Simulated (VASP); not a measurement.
# Ag (Fm-3m) in VASP: single point with RPBE

Aim: the single point of Ag with RPBE.

All numbers are computed with VASP 6.6.1; they aren't measurements. Logs are shortened: lines on timing, memory, paths and dates and some standing lists are left out, and cuts for length are marked.

## Step 1: The cell of the first run

Symmetry: Fm-3m, No. 225, cubic system. The conventional cell has a = 4.213 Å, b = 4.213 Å, c = 4.213 Å, α = 90.00°, β = 90.00°, γ = 90.00°. Ag (site symmetry m-3m) has 12 Ag at 2.98 Å within 3.9 Å.

## Step 2: Single point, RPBE

The input, INCAR:

```
PREC     = Accurate       # precision mode
ENCUT    = 500            # plane-wave cutoff, eV
EDIFF    = 1E-6           # SCF threshold, eV
ISMEAR   = -1             # smearing method
SIGMA    = 0.15           # smearing width, eV
LREAL    = False          # projectors in reciprocal space
LASPH    = True           # aspherical terms in the spheres
NELM     = 120            # most SCF steps
ALGO     = Normal         # electronic algorithm
ISIF     = 2              # what is computed and relaxed
LWAVE    = False          # write WAVECAR
LCHARG   = True           # write CHGCAR
GGA      = RP             # functional
LELF     = True           # ELF
LVHAR    = True         
NBANDS   = 12             # bands
GGA_COMPAT= False
```

The input, KPOINTS:

```
regular mesh
0
Gamma
  16 16 16
```

The input, POSCAR:

```
Ag
1.0
    0.0000000000      2.1066853705      2.1066853705
    2.1066853705      0.0000000000      2.1066853705
    2.1066853705      2.1066853705      0.0000000000
Ag
1
Direct
    0.0000000000      0.0000000000      0.0000000000
```

Potentials or basis: VASP PAW PBE potentials, release 64 (Ag).

The run is started by

```
$ cat potpaw_PBE.64/Ag/POTCAR > POTCAR
$ mpirun -np 1 vasp_std > vasp.out
```

OUTCAR:

```text
PREC = Accurate
   ENCUT = 500
   EDIFF = 1E-6
   ISMEAR = -1
   LREAL = False
   LASPH = True
   NELM = 120
   ISIF = 2
   GGA = RP

 ion  position               nearest neighbor table
   1  0.000  0.000  0.000-

  LATTYP: Found a face centered cubic cell.
 ALAT       =     4.2133707410

  Lattice vectors:

 A1 = (   0.0000000000,   2.1066853705,   2.1066853705)
 A2 = (   2.1066853705,   0.0000000000,   2.1066853705)
 A3 = (   2.1066853705,   2.1066853705,   0.0000000000)

Analysis of symmetry for initial positions (statically):
=====================================================================
 Subroutine PRICEL returns:
 Original cell was already a primitive cell.

 Routine SETGRP: Setting up the symmetry group for a
 face centered cubic supercell.

 Subroutine GETGRP returns: Found 48 space group operations
 (whereof 48 operations were pure point group operations)
 out of a pool of 48 trial point group operations.

The static configuration has the point symmetry O_h .

Analysis of symmetry for dynamics (positions and initial velocities):
=====================================================================
 Subroutine PRICEL returns:
 Original cell was already a primitive cell.

 Routine SETGRP: Setting up the symmetry group for a
 face centered cubic supercell.

 Subroutine GETGRP returns: Found 48 space group operations
 (whereof 48 operations were pure point group operations)
 out of a pool of 48 trial point group operations.

The dynamic configuration has the point symmetry O_h .

 Subroutine INISYM returns: Found 48 space group operations
 (whereof 48 operations are pure point group operations),
 and found     1 'primitive' translations

----------------------------------------------------------------------------------------

                                     Primitive cell

  volume of cell :      18.6995

  direct lattice vectors                    reciprocal lattice vectors
     0.000000000  2.106685371  2.106685371    -0.237339665  0.237339665  0.237339665
     2.106685371  0.000000000  2.106685371     0.237339665 -0.237339665  0.237339665
     2.106685371  2.106685371  0.000000000     0.237339665  0.237339665 -0.237339665

  length of vectors
     2.979303023  2.979303023  2.979303023     0.411084358  0.411084358  0.411084358

  position of ions in fractional coordinates (direct lattice)
     0.000000000  0.000000000  0.000000000

  ion indices of the primitive-cell ions
   primitive index   ion index
                 1           1

----------------------------------------------------------------------------------------

 KPOINTS: regular mesh

Automatic generation of k-mesh.
 Grid dimensions read from file:
 generate k-points for:   16   16   16

 Generating k-lattice:

  Cartesian coordinates                     Fractional coordinates (reciprocal lattice)
    -0.014833729  0.014833729  0.014833729     0.062500000  0.000000000  0.000000000
     0.014833729 -0.014833729  0.014833729     0.000000000  0.062500000  0.000000000
     0.014833729  0.014833729 -0.014833729     0.000000000  0.000000000  0.062500000

  Length of vectors
     0.025692772  0.025692772  0.025692772

  Shift w.r.t. Gamma in fractional coordinates (k-lattice)
     0.000000000  0.000000000  0.000000000

 Subroutine IBZKPT returns following result:
 ===========================================

 Found    145 irreducible k-points:

 Following reciprocal coordinates:
            Coordinates               Weight
  0.000000  0.000000  0.000000      1.000000
  0.062500  0.000000  0.000000      8.000000
  0.125000  0.000000  0.000000      8.000000
  0.187500  0.000000  0.000000      8.000000
  0.250000  0.000000  0.000000      8.000000
  0.312500  0.000000  0.000000      8.000000
[... 16 lines left out ...]
 -0.125000  0.062500  0.000000     24.000000
 -0.062500  0.062500  0.000000     12.000000
 [... further k-points ...]
   k-points           NKPTS =    145   k-points in BZ     NKDIM =    145   number of bands    NBANDS=     12
   number of dos      NEDOS =    301   number of ions     NIONS =      1
   total plane-waves  NPLWV =  13824
   dimension x,y,z NGX =    24 NGY =   24 NGZ =   24
   dimension x,y,z NGXF=    48 NGYF=   48 NGZF=   48
   ions per type =               1
   NGX,Y,Z   is equivalent  to a cutoff of  13.39, 13.39, 13.39 a.u.
   NGXF,Y,Z  is equivalent  to a cutoff of  26.78, 26.78, 26.78 a.u.
 SYSTEM =  unknown system
   PREC   = accura    normal or accurate (medium, high low for compatibility)
   ISTART =      0    job   : 0-new  1-cont  2-samecut
   ICHARG =      2    charge: 1-file 2-atom 10-const
   ISPIN  =      1    spin polarized calculation?
   LNONCOLLINEAR =      F non collinear calculations
   LSORBIT =      F    spin-orbit coupling
   LASPH  =      T    aspherical Exc in radial PAW
   ENCUT  =  500.0 eV  36.75 Ry    6.06 a.u.   5.43  5.43  5.43*2*pi/ulx,y,z
   NELM   =    120;   NELMIN=  2; NELMDL= -5     # of ELM steps
   EDIFF  = 0.1E-05   stopping-criterion for ELM
   LREAL  =      F    real-space projection
   EDIFFG = 0.1E-04   stopping-criterion for IOM
   NSW    =      0    number of steps for IOM
   IBRION =     -1    ionic relax: 0-MD 1-quasi-New 2-CG
   NFREE  =      0    steps in history (QN), initial steepest desc. (CG)
   ISIF   =      2    stress and relaxation
   ISYM   =      2    0-nonsym 1-usesym 2-fastsym
   POTIM  = 0.5000    time-step for ionic-motion
   TEBEG  =    0.0;   TEEND  =   0.0 temperature during run
   PSTRESS=    0.0 pullay stress
   NELECT =      11.0000    total number of electrons
   NUPDOWN=      -1.0000    fix difference up-down
   EMIN   =  10.00;   EMAX   =-10.00  energy-range for DOS
   EFERMI =   0.00;   METHOD = LEGACY
   ISMEAR =    -1;   SIGMA  =   0.15  broadening in eV -4-tet -1-fermi 0-gaus
   EFERMI_NEDOS =   21; number of points for ismear=-14 and -15
   IALGO  =     38    algorithm
   IMIX   =      4    mixing-type and parameters
     AMIX     =   0.40;   BMIX     =  1.00
     AMIX_MAG =   1.60;   BMIX_MAG =  1.00
  volume/ion in A,a.u.               =      18.70       126.19
  Fermi-wavevector in a.u.,A,eV,Ry     =   1.371711  2.592158 25.600612  1.881592
  Thomas-Fermi vector in A             =   2.497384
   LORBIT       =      0    0 simple, 1 ext, 2 COOP (PROOUT), +10 PAW based schemes
   GGA     = RP    functional components
   LHFCALC =     F    Hartree Fock is set to
   AEXX    =    0.0000 exact exchange contribution
   IVDW    =     0    specifies the selected vdW correction
   LEPSILON=     F    determine dielectric tensor
   LRPA    =     F    only Hartree local field effects (RPA)
 non-spin polarized calculation
  energy-cutoff  :      500.00
  volume of cell :       18.70
 maximum number of plane-waves:       531
 NGX is ok and might be reduce to    24

 number of electron      11.0000003 magnetization

 Free energy of the ion-electron system (eV)
  ---------------------------------------------------
  ext. energy  EPLUGINS =         0.00000000
  ---------------------------------------------------
  free energy    TOTEN  =        -2.21151225 eV

  energy without entropy =       -2.19189861  energy(sigma->0) =       -2.20170543

 E-fermi :   7.3769     XC(G=0): -11.5258

 val. band max:        7.3260703501   @ k =   0.5000   0.1875   0.0625
 cond. band min:       7.3924122278   @ k =   0.5000   0.0625   0.0000
 fundamental gap:      0.0663418776
 Fermi energy:         7.3768622909

 k-point     1 :       0.0000    0.0000    0.0000
  band No.  band energies     occupation
      1       0.2786      2.00000
      2       2.8458      2.00000
      3       2.8458      2.00000
      4       2.8458      2.00000
      5       3.7161      2.00000
      6       3.7161      2.00000
      7      23.1404      0.00000
      8      26.2177      0.00000
      9      26.2177      0.00000
     10      26.2177      0.00000
     11      30.7370      0.00000
     12      31.4014      0.00000

 k-point     2 :       0.0625    0.0000    0.0000
  band No.  band energies     occupation
      1       0.3920      2.00000
      2       2.8230      2.00000
      3       2.8748      2.00000
      4       2.8748      2.00000
      5       3.7057      2.00000
      6       3.7057      2.00000
      7      23.1154      0.00000
      8      25.1966      0.00000
      9      26.2294      0.00000
     10      26.2294      0.00000
     11      30.5995      0.00000
     12      31.3294      0.00000

 k-point     3 :       0.1250    0.0000    0.0000
  band No.  band energies     occupation
      1       0.7158      2.00000
      2       2.7771      2.00000
      3       2.9467      2.00000
      4       2.9467      2.00000
      5       3.6890      2.00000
      6       3.6890      2.00000
      7      22.3097      0.00000
      8      24.0211      0.00000
      9      26.2355      0.00000
     10      26.2355      0.00000
     11      29.7273      0.00000
     12      31.0002      0.00000
[... 286 lines left out ...]
 k-point    23 :      -0.1250    0.0625    0.0000
  band No.  band energies     occupation
      1       0.9545      2.00000
      2       2.7147      2.00000
      3       2.9980      2.00000
      4       3.0231      2.00000
      5       3.5973      2.00000
      6       3.7828      2.00000
      7      21.7582      0.00000
      8      23.2828      0.00000
      9      25.4587      0.00000
     10      27.2662      0.00000
     11      28.6447      0.00000
     12      30.8452      0.00000

 k-point    24 :      -0.0625    0.0625    0.0000
  band No.  band energies     occupation
      1       0.5765      2.00000
      2       2.7750      2.00000
      3       2.9144      2.00000
      4       2.9396      2.00000
      5       3.6507      2.00000
      6       3.7344      2.00000
      7      22.9981      0.00000
      8      24.2242      0.00000
      9      25.5560      0.00000
     10      26.7596      0.00000
     11      29.7830      0.00000
     12      31.3711      0.00000

 [... further k-points ...]

------------------------ aborting loop because EDIFF is reached ----------------------------------------

  FORCE on cell =-STRESS in cart. coord.  units (eV):
  Direction    XX          YY          ZZ          XY          YZ          ZX
  --------------------------------------------------------------------------------------
  -------------------------------------------------------------------------------------
  Total       -0.0047117     -0.0047117     -0.0047117     -0.0000000     -0.0000000     -0.0000000
  in kB       -0.4037041     -0.4037041     -0.4037041     -0.0000000     -0.0000000     -0.0000000
  external PRESSURE =      -0.4037041 kB  Pullay stress =       0.0000000 kB

 VOLUME and BASIS-vectors are now :
 -----------------------------------------------------------------------------
  energy-cutoff  :      500.00
  volume of cell :       18.70
      direct lattice vectors                 reciprocal lattice vectors
     0.000000000  2.106685371  2.106685371    -0.237339665  0.237339665  0.237339665
     2.106685371  0.000000000  2.106685371     0.237339665 -0.237339665  0.237339665
     2.106685371  2.106685371  0.000000000     0.237339665  0.237339665 -0.237339665

 POSITION                                       TOTAL-FORCE (eV/Angst)
 -----------------------------------------------------------------------------------
      0.00000      0.00000      0.00000         0.000000     -0.000000     -0.000000
 -----------------------------------------------------------------------------------
    total drift:                               -0.000000      0.000000     -0.000000

  FREE ENERGIE OF THE ION-ELECTRON SYSTEM (eV)
  ---------------------------------------------------
  free  energy   TOTEN  =        -2.2115122482 eV

  energy  without entropy=       -2.1918986081  energy(sigma->0) =       -2.20170543
```

Wall time 15 s (1 thread of Intel Xeon (Emerald Rapids), shared host); peak memory 0.16 GiB.

Results:

| Quantity | Value |
| --- | --- |
| Free energy | -2.2115 eV |
| Pressure | 0.0 GPa |
| Band gap on the k mesh | zero (an odd number of electrons rules out a gap without spin polarisation) |

Levels at points of the mesh, in eV from the Fermi level:
```
           k point  band 3  band 4  band 5  band 6  band 7  band 8  band 9  band 10
(0.00, 0.00, 0.00)   -4.53   -4.53   -3.66   -3.66   15.76   18.84   18.84    18.84
(0.50, 0.00, 0.00)   -4.55   -2.99   -2.99   -0.15    3.13   14.98   16.96    16.96
(0.50, 0.50, 0.00)   -3.02   -2.81   -2.81    1.71    6.06   10.23   10.23    16.07
```

Caveat: the PAW data sets were made with another functional, which shifts forces and pressure a little.

The gap in the log of VASP goes by the Fermi energy; the results here count the filled bands.